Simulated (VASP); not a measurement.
# Zn3S2O (I-4m2) in VASP: further runs

Runs on Zn3S2O. Level: PBE. Tasks: single point.

All numbers are computed with VASP 6.6.1; they aren't measurements. Logs are shortened: lines on timing, memory, paths and dates and some standing lists are left out, and cuts for length are marked.

### Step 1. The cell of the first run

It takes space group I-4m2 (No. 119, tetragonal). Conventional cell: a = 3.629 Å, b = 3.629 Å, c = 14.709 Å, α = 90.00°, β = 90.00°, γ = 90.00°. Zn (site symmetry 2mm) has 2 O at 2.03 Å and 2 S at 2.28 Å within 2.7 Å. Within 3.0 Å of Zn (site symmetry -4m2) lie 4 S at 2.28 Å. Within 3.0 Å of S (site symmetry 2mm) lie 4 Zn at 2.28 Å. O (site symmetry -4m2) has 4 Zn at 2.03 Å within 2.7 Å.

### Step 2. Single point, PBE (16.15 Å³/atom)

File INCAR:

```
SYSTEM = Zn3S2O
  PREC = Accurate
  ENCUT = 520
  EDIFF = 1E-6
  ISMEAR = 0
  SIGMA = 0.02
  LREAL = .FALSE.
  LASPH = .TRUE.
  NELM = 80
  ALGO = Normal
  ISIF = 2
  LWAVE = .FALSE.
  LCHARG = .TRUE.
  GGA = PE
  LELF = .TRUE.
  LVHAR = .TRUE.
  NBANDS = 36
```

File KPOINTS:

```
Automatic mesh
0
G
  10 10 10
  0 0 0
```

File POSCAR:

```
Zn3S2O
1.0
   -1.8146981396      1.8146981396      7.3546510754
    1.8146981396     -1.8146981396      7.3546510754
    1.8146981396      1.8146981396     -7.3546510754
Zn S O
3 2 1
Direct
    0.6877240969      0.6877240969      0.0000000000
    0.3122759031      0.3122759031      0.0000000000
    0.0000000000      0.0000000000      0.0000000000
    0.4061312099      0.9061312099      0.5000000000
    0.0938687901      0.5938687901      0.5000000000
    0.7500000000      0.2500000000      0.5000000000
```

Potentials or basis: VASP PAW PBE potentials, release 64 (Zn, S, O).

The run is started by

```
$ cat potpaw_PBE.64/Zn/POTCAR potpaw_PBE.64/S/POTCAR potpaw_PBE.64/O/POTCAR > POTCAR
$ mpirun -np 1 vasp_std > vasp.out
```

OUTCAR:

```text
SYSTEM = Zn3S2O
   PREC = Accurate
   ENCUT = 520
   EDIFF = 1E-6
   ISMEAR = 0
   LREAL = .FALSE.
   LASPH = .TRUE.
   NELM = 80
   ISIF = 2
   GGA = PE

 ion  position               nearest neighbor table
   1  0.688  0.688  0.000-   6 2.03   6 2.03   5 2.28   5 2.28
   2  0.312  0.312  0.000-   6 2.03   6 2.03   4 2.28   4 2.28
   3  0.000  0.000  0.000-   5 2.28   4 2.28   5 2.28   4 2.28
   4  0.406  0.906  0.500-   2 2.28   2 2.28   3 2.28   3 2.28
   5  0.094  0.594  0.500-   1 2.28   1 2.28   3 2.28   3 2.28
   6  0.750  0.250  0.500-   2 2.03   1 2.03   2 2.03   1 2.03

  LATTYP: Found a body centered tetragonal cell.
 ALAT       =     3.6293962792
 C/A-ratio  =     4.0528233952

  Lattice vectors:

 A1 = (  -1.8146981396,   1.8146981396,   7.3546510754)
 A2 = (   1.8146981396,  -1.8146981396,   7.3546510754)
 A3 = (   1.8146981396,   1.8146981396,  -7.3546510754)

Analysis of symmetry for initial positions (statically):
=====================================================================
 Subroutine PRICEL returns:
 Original cell was already a primitive cell.

 Routine SETGRP: Setting up the symmetry group for a
 body centered tetragonal supercell.

 Subroutine GETGRP returns: Found  8 space group operations
 (whereof  8 operations were pure point group operations)
 out of a pool of 16 trial point group operations.

The static configuration has the point symmetry D_2d.

Analysis of symmetry for dynamics (positions and initial velocities):
=====================================================================
 Subroutine PRICEL returns:
 Original cell was already a primitive cell.

 Routine SETGRP: Setting up the symmetry group for a
 body centered tetragonal supercell.

 Subroutine GETGRP returns: Found  8 space group operations
 (whereof  8 operations were pure point group operations)
 out of a pool of 16 trial point group operations.

The dynamic configuration has the point symmetry D_2d.

 Subroutine INISYM returns: Found  8 space group operations
 (whereof  8 operations are pure point group operations),
 and found     1 'primitive' translations

----------------------------------------------------------------------------------------

                                     Primitive cell

  volume of cell :      96.8793

  direct lattice vectors                    reciprocal lattice vectors
    -1.814698140  1.814698140  7.354651075     0.000000000  0.275527918  0.067984191
     1.814698140 -1.814698140  7.354651075     0.275527918  0.000000000  0.067984191
     1.814698140  1.814698140 -7.354651075     0.275527918  0.275527918  0.000000000

  length of vectors
     7.789553974  7.789553974  7.789553974     0.283791268  0.283791268  0.389655318

  position of ions in fractional coordinates (direct lattice)
     0.687724097  0.687724097  0.000000000
     0.312275903  0.312275903  0.000000000
     0.000000000  0.000000000  0.000000000
     0.406131210  0.906131210  0.500000000
     0.093868790  0.593868790  0.500000000
     0.750000000  0.250000000  0.500000000

  ion indices of the primitive-cell ions
   primitive index   ion index
                 1           1
                 2           2
                 3           3
                 4           4
                 5           5
                 6           6

----------------------------------------------------------------------------------------

 KPOINTS: Automatic mesh

Automatic generation of k-mesh.
 Grid dimensions read from file:
 generate k-points for:   10   10   10

 Generating k-lattice:

  Cartesian coordinates                     Fractional coordinates (reciprocal lattice)
     0.000000000  0.027552792  0.006798419     0.100000000  0.000000000 -0.000000000
     0.027552792  0.000000000  0.006798419     0.000000000  0.100000000 -0.000000000
     0.027552792  0.027552792  0.000000000     0.000000000  0.000000000  0.100000000

  Length of vectors
     0.028379127  0.028379127  0.038965532

  Shift w.r.t. Gamma in fractional coordinates (k-lattice)
     0.000000000  0.000000000  0.000000000

 Subroutine IBZKPT returns following result:
 ===========================================

 Found    102 irreducible k-points:

 Following reciprocal coordinates:
            Coordinates               Weight
  0.000000  0.000000  0.000000      1.000000
  0.100000  0.000000 -0.000000      8.000000
  0.200000  0.000000 -0.000000      8.000000
  0.300000  0.000000 -0.000000      8.000000
  0.400000  0.000000 -0.000000      8.000000
  0.500000  0.000000 -0.000000      4.000000
[... 16 lines left out ...]
  0.300000  0.300000 -0.000000      8.000000
  0.400000  0.300000 -0.000000     16.000000
 [... further k-points ...]
   k-points           NKPTS =    102   k-points in BZ     NKDIM =    102   number of bands    NBANDS=     36
   number of dos      NEDOS =    301   number of ions     NIONS =      6
   total plane-waves  NPLWV = 216000
   dimension x,y,z NGX =    60 NGY =   60 NGZ =   60
   dimension x,y,z NGXF=   120 NGYF=  120 NGZF=  120
   ions per type =               3   2   1
   NGX,Y,Z   is equivalent  to a cutoff of  12.81, 12.81, 12.81 a.u.
   NGXF,Y,Z  is equivalent  to a cutoff of  25.61, 25.61, 25.61 a.u.
 SYSTEM =  Zn3S2O
   PREC   = accura    normal or accurate (medium, high low for compatibility)
   ISTART =      0    job   : 0-new  1-cont  2-samecut
   ICHARG =      2    charge: 1-file 2-atom 10-const
   ISPIN  =      1    spin polarized calculation?
   LNONCOLLINEAR =      F non collinear calculations
   LSORBIT =      F    spin-orbit coupling
   LASPH  =      T    aspherical Exc in radial PAW
   ENCUT  =  520.0 eV  38.22 Ry    6.18 a.u.  14.48 14.48 14.48*2*pi/ulx,y,z
   NELM   =     80;   NELMIN=  2; NELMDL= -5     # of ELM steps
   EDIFF  = 0.1E-05   stopping-criterion for ELM
   LREAL  =      F    real-space projection
   EDIFFG = 0.1E-04   stopping-criterion for IOM
   NSW    =      0    number of steps for IOM
   IBRION =     -1    ionic relax: 0-MD 1-quasi-New 2-CG
   NFREE  =      0    steps in history (QN), initial steepest desc. (CG)
   ISIF   =      2    stress and relaxation
   ISYM   =      2    0-nonsym 1-usesym 2-fastsym
   POTIM  = 0.5000    time-step for ionic-motion
   TEBEG  =    0.0;   TEEND  =   0.0 temperature during run
   PSTRESS=    0.0 pullay stress
   NELECT =      54.0000    total number of electrons
   NUPDOWN=      -1.0000    fix difference up-down
   EMIN   =  10.00;   EMAX   =-10.00  energy-range for DOS
   EFERMI =   0.00;   METHOD = LEGACY
   ISMEAR =     0;   SIGMA  =   0.02  broadening in eV -4-tet -1-fermi 0-gaus
   EFERMI_NEDOS =   21; number of points for ismear=-14 and -15
   IALGO  =     38    algorithm
   IMIX   =      4    mixing-type and parameters
     AMIX     =   0.40;   BMIX     =  1.00
     AMIX_MAG =   1.60;   BMIX_MAG =  1.00
  volume/ion in A,a.u.               =      16.15       108.96
  Fermi-wavevector in a.u.,A,eV,Ry     =   1.347294  2.546017 24.697321  1.815202
  Thomas-Fermi vector in A             =   2.475057
   LORBIT       =      0    0 simple, 1 ext, 2 COOP (PROOUT), +10 PAW based schemes
   GGA     = PE    functional components
   LHFCALC =     F    Hartree Fock is set to
   AEXX    =    0.0000 exact exchange contribution
   IVDW    =     0    specifies the selected vdW correction
   LEPSILON=     F    determine dielectric tensor
   LRPA    =     F    only Hartree local field effects (RPA)
 non-spin polarized calculation
 Gauss-broadening in eV      SIGMA  =   0.02
  energy-cutoff  :      520.00
  volume of cell :       96.88
 maximum number of plane-waves:      2642
 NGX is ok and might be reduce to    60

 number of electron      53.9999993 magnetization

 Free energy of the ion-electron system (eV)
  ---------------------------------------------------
  ext. energy  EPLUGINS =         0.00000000
  ---------------------------------------------------
  free energy    TOTEN  =       -22.05970896 eV

  energy without entropy =      -22.05970896  energy(sigma->0) =      -22.05970896

 E-fermi :   2.5387     XC(G=0): -10.2565

 val. band max:        2.4492621725   @ k =   0.0000   0.0000   0.0000
 cond. band min:       3.7398175989   @ k =   0.0000   0.0000   0.0000
 fundamental gap:      1.2905554264
 Fermi energy:         2.5387320567

 k-point     1 :       0.0000    0.0000    0.0000
  band No.  band energies     occupation
      1     -15.2171      2.00000
      2     -10.7795      2.00000
      3     -10.1134      2.00000
      4      -4.2646      2.00000
      5      -4.1111      2.00000
      6      -3.9725      2.00000
[... 28 lines left out ...]
     35      11.0899      0.00000
     36      12.0018      0.00000

 k-point     2 :       0.1000    0.0000   -0.0000
  band No.  band energies     occupation
      1     -15.2012      2.00000
      2     -10.7331      2.00000
      3     -10.0878      2.00000
      4      -4.2234      2.00000
      5      -4.0923      2.00000
      6      -3.9746      2.00000
[... 28 lines left out ...]
     35      10.5998      0.00000
     36      11.5474      0.00000

 k-point     3 :       0.2000    0.0000   -0.0000
  band No.  band energies     occupation
      1     -15.1591      2.00000
      2     -10.6017      2.00000
      3     -10.0247      2.00000
      4      -4.1399      2.00000
      5      -4.0468      2.00000
      6      -3.9409      2.00000
[... 28 lines left out ...]
     35      10.2355      0.00000
     36      11.6443      0.00000
[... 742 lines left out ...]
 k-point    23 :       0.3000    0.3000   -0.0000
  band No.  band energies     occupation
      1     -15.0088      2.00000
      2     -10.0514      2.00000
      3      -9.7882      2.00000
      4      -4.1066      2.00000
      5      -3.9450      2.00000
      6      -3.8647      2.00000
[... 28 lines left out ...]
     35      11.4978      0.00000
     36      11.6089      0.00000

 k-point    24 :       0.4000    0.3000   -0.0000
  band No.  band energies     occupation
      1     -14.9708      2.00000
      2      -9.8725      2.00000
      3      -9.7409      2.00000
      4      -4.0836      2.00000
      5      -4.0163      2.00000
      6      -3.8818      2.00000
[... 28 lines left out ...]
     35      11.4164      0.00000
     36      12.0396      0.00000

 [... further k-points ...]

------------------------ aborting loop because EDIFF is reached ----------------------------------------

  FORCE on cell =-STRESS in cart. coord.  units (eV):
  Direction    XX          YY          ZZ          XY          YZ          ZX
  --------------------------------------------------------------------------------------
  -------------------------------------------------------------------------------------
  Total        3.7192146      3.7192146      3.6698650      0.0000000      0.0000000      0.0000000
  in kB       61.5079103     61.5079103     60.6917713      0.0000000      0.0000000      0.0000000
  external PRESSURE =      61.2358640 kB  Pullay stress =       0.0000000 kB

 VOLUME and BASIS-vectors are now :
 -----------------------------------------------------------------------------
  energy-cutoff  :      520.00
  volume of cell :       96.88
      direct lattice vectors                 reciprocal lattice vectors
    -1.814698140  1.814698140  7.354651075     0.000000000  0.275527918  0.067984191
     1.814698140 -1.814698140  7.354651075     0.275527918  0.000000000  0.067984191
     1.814698140  1.814698140 -7.354651075     0.275527918  0.275527918  0.000000000

 POSITION                                       TOTAL-FORCE (eV/Angst)
 -----------------------------------------------------------------------------------
      0.00000      0.00000     10.11594        -0.000000     -0.000000     -0.028707
      0.00000      0.00000      4.59336         0.000000      0.000000      0.028707
      0.00000      0.00000      0.00000         0.000000      0.000000      0.000000
      1.81470      0.00000      5.97391        -0.000000     -0.000000     -0.006587
      1.81470      0.00000      1.38074        -0.000000     -0.000000      0.006587
      0.00000      1.81470      3.67733         0.000000      0.000000      0.000000
 -----------------------------------------------------------------------------------
    total drift:                               -0.000001      0.000001      0.000000

  FREE ENERGIE OF THE ION-ELECTRON SYSTEM (eV)
  ---------------------------------------------------
  free  energy   TOTEN  =       -22.0597089551 eV

  energy  without entropy=      -22.0597089551  energy(sigma->0) =      -22.05970896
```

Wall time 18 min (1 thread of Intel Xeon Platinum 8488C (Sapphire Rapids), shared host); peak memory 0.69 GiB.

What came out:

| Item | Value |
| --- | --- |
| Free energy | -22.0597 eV |
| Pressure | 6.1 GPa |
| Largest force | 0.029 eV/Å |
| Band gap on the k mesh | 1.29 eV |

Forces in eV/Å, atoms in the order of the input:
```
Zn   0.000  0.000 -0.029
Zn   0.000  0.000  0.029
Zn   0.000  0.000  0.000
S    0.000  0.000 -0.007
S    0.000  0.000  0.007
O    0.000  0.000  0.000
```

Caveat: the cell stands under pressure. A k mesh can miss the band edges.

### Step 3. Single point, PBE (16.66 Å³/atom)

This run uses another cell than the first one, of 16.66 Å³/atom.

File INCAR:

```
PREC = Accurate ; ENCUT = 520
EDIFF = 1E-7 ; ISMEAR = 0
SIGMA = 0.02 ; LREAL = False
LASPH = True ; NELM = 60
ALGO = Normal ; ISIF = 2
LWAVE = False ; LCHARG = False
GGA = PE ; NBANDS = 36
```

File KPOINTS:

```
regular mesh
0
Gamma
  10 10 10
```

File POSCAR:

```
Zn3S2O
1.0
   -1.8287675206      1.8287675206      7.4730474913
    1.8287675206     -1.8287675206      7.4730474913
    1.8287675206      1.8287675206     -7.4730474913
Zn S O
3 2 1
Direct
    0.6871753507      0.6871753507      0.0000000000
    0.3128246493      0.3128246493      0.0000000000
    0.0000000000      0.0000000000      0.0000000000
    0.4063303051      0.9063303051      0.5000000000
    0.0936696949      0.5936696949      0.5000000000
    0.7500000000      0.2500000000      0.5000000000
```

Potentials or basis: VASP PAW PBE potentials, release 64 (Zn, S, O).

The run is started by

```
$ cat potpaw_PBE.64/Zn/POTCAR potpaw_PBE.64/S/POTCAR potpaw_PBE.64/O/POTCAR > POTCAR
$ mpirun -np 1 vasp_std > vasp.out
```

Run time: 19 min. Hardware: 1 thread of Intel Xeon Platinum 8488C (Sapphire Rapids), shared host; peak memory 0.68 GiB.

Results (log left out):

- Free energy: -22.1491 eV
- Pressure: 3.0 GPa
- Largest force: 0.024 eV/Å
- Band gap on the k mesh: 1.19 eV

Forces in eV/Å, atoms in the order of the input:
```
Zn   0.000  0.000 -0.024
Zn   0.000  0.000  0.024
Zn   0.000  0.000  0.000
S    0.000  0.000 -0.003
S    0.000  0.000  0.003
O    0.000  0.000  0.000
```

Levels at points of the mesh, in eV from the valence-band top:
```csv
k point,band 23,band 24,band 25,band 26,band 27,band 28,band 29,band 30,band 31,band 32
"(0.00, 0.00, 0.00)",-1.37,-1.37,-0.18,0.00,0.00,1.19,4.54,4.70,5.11,5.30
"(0.50, 0.00, 0.00)",-1.89,-1.81,-0.93,-0.57,-0.49,3.04,4.43,5.32,5.97,7.06
"(0.50, 0.50, 0.00)",-2.72,-2.68,-2.41,-2.16,-2.12,3.62,4.83,4.83,5.11,5.65
"(0.50, 0.50, 0.50)",-1.24,-0.95,-0.95,-0.28,-0.28,2.82,4.08,4.22,4.83,5.85
```

A k mesh can miss the band edges.

### Step 4. Single point, PBE

This run uses another cell than the first one, of 17.18 Å³/atom.

File INCAR:

```
ALGO = Normal ; EDIFF = 1E-6
ENCUT = 520 ; GGA = PE
ISIF = 2 ; ISMEAR = 0
LASPH = T ; LCHARG = T
LELF = T ; LREAL = F
LVHAR = T ; LWAVE = F
NBANDS = 36 ; NELM = 80
PREC = Accurate ; SIGMA = 0.02
```

File KPOINTS:

```
k-points
0
Gamma
  10 10 10
```

File POSCAR:

```
Zn3S2O
1.0
   -1.8437090000      1.8437090000      7.5798089000
    1.8437090000     -1.8437090000      7.5798089000
    1.8437090000      1.8437090000     -7.5798089000
Zn S O
3 2 1
Direct
    0.6866910000      0.6866910000      0.0000000000
    0.3133090000      0.3133090000      0.0000000000
    0.0000000000      0.0000000000      0.0000000000
    0.4064980000      0.9064980000      0.5000000000
    0.0935020000      0.5935020000      0.5000000000
    0.7500000000      0.2500000000      0.5000000000
```

The run is started by

```
$ cat potpaw_PBE.64/Zn/POTCAR potpaw_PBE.64/S/POTCAR potpaw_PBE.64/O/POTCAR > POTCAR
$ mpirun -np 1 vasp_std > vasp.out
```

It took 19 min on 1 thread of Intel Xeon Platinum 8488C (Sapphire Rapids), shared host; peak memory 0.69 GiB.

Results (log left out):

| Property | Result |
| --- | --- |
| Free energy | -22.1812 eV |
| Pressure | 0.2 GPa |
| Largest force | 0.019 eV/Å |
| Band gap on the k mesh | 1.11 eV |

Forces on the atoms (eV/Å):
```
Zn   0.000  0.000 -0.019
Zn   0.000  0.000  0.019
Zn   0.000  0.000  0.000
S    0.000  0.000  0.000
S    0.000  0.000  0.000
O    0.000  0.000  0.000
```

Levels at points of the mesh, in eV from the valence-band top:
| k point | band 23 | band 24 | band 25 | band 26 | band 27 | band 28 | band 29 | band 30 | band 31 | band 32 |
| --- | --- | --- | --- | --- | --- | --- | --- | --- | --- | --- |
| (0.00, 0.00, 0.00) | -1.31 | -1.31 | -0.18 | 0.00 | 0.00 | 1.11 | 4.56 | 4.69 | 5.06 | 5.25 |
| (0.50, 0.00, 0.00) | -1.80 | -1.76 | -0.91 | -0.53 | -0.46 | 3.00 | 4.33 | 5.20 | 5.98 | 6.98 |
| (0.50, 0.50, 0.00) | -2.59 | -2.57 | -2.34 | -2.08 | -2.06 | 3.66 | 4.78 | 4.83 | 5.05 | 5.60 |
| (0.50, 0.50, 0.50) | -1.23 | -0.90 | -0.90 | -0.27 | -0.27 | 2.74 | 3.92 | 4.23 | 4.84 | 5.87 |

A k mesh can miss the band edges.

(Part 1 of 2 ends here.)
